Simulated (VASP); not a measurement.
Wanted: the native input for a VASP 6.6.1 run.

```yaml
Task: single point
Functional: PBE
Potentials_or_basis: VASP PAW PBE potentials, release 64 (V_sv, N)
Cutoff: 600 eV
k_mesh: 6 × 6 × 6
Occupations: methfessel-paxton, width 0.31 eV
Spin: collinear spin, ferromagnetic start
Starting_moments: "[0.3, 0.0] μB"
Dipole_correction: no
Further_INCAR_settings: ALGO = Normal; EDIFF = 1e-06; NBANDS = 20
```

The structure of VN lies in POSCAR:

```
VN
1.0
    0.0000000000      2.0624650000      2.0624650000
    2.0624650000      0.0000000000      2.0624650000
    2.0624650000      2.0624650000      0.0000000000
V N
1 1
Direct
    0.0000000000      0.0000000000      0.0000000000
    0.5000000000      0.5000000000      0.5000000000
```

The input as run:

INCAR

```
SYSTEM = VN
  ALGO = Normal
  EDIFF = 1E-6
  ENCUT = 600
  GGA = PE
  GGA_COMPAT = .FALSE.
  ISIF = 2
  ISMEAR = 1
  ISPIN = 2
  LASPH = .TRUE.
  LCHARG = .FALSE.
  LMAXMIX = 4
  LORBIT = 11
  LREAL = .FALSE.
  LWAVE = .FALSE.
  MAGMOM = 0.3 0
  NBANDS = 20
  NELM = 200
  PREC = Accurate
  SIGMA = 0.31
```

KPOINTS

```
k-points
0
G
  6 6 6
  0 0 0
```

Potentials or basis: VASP PAW PBE potentials, release 64 (V_sv, N).

The run is started by

```bash
$ cat potpaw_PBE.64/V_sv/POTCAR potpaw_PBE.64/N/POTCAR > POTCAR
$ mpirun -np 1 vasp_std > vasp.out
```

It gave:

The pressure is 0.3 GPa and the net moment is 0.49 μB per cell. The site moments are V +0.47; N -0.01 μB. The valence electrons inside the program's atomic spheres are V 11.66; N 3.75.

Caveat: the k points lie up to 0.44 Å⁻¹ apart; a moment this small can come from the mesh or the smearing.

Wall time 20 s on 1 thread of Intel Xeon 8259CL (shared host), peak memory 0.15 GiB.
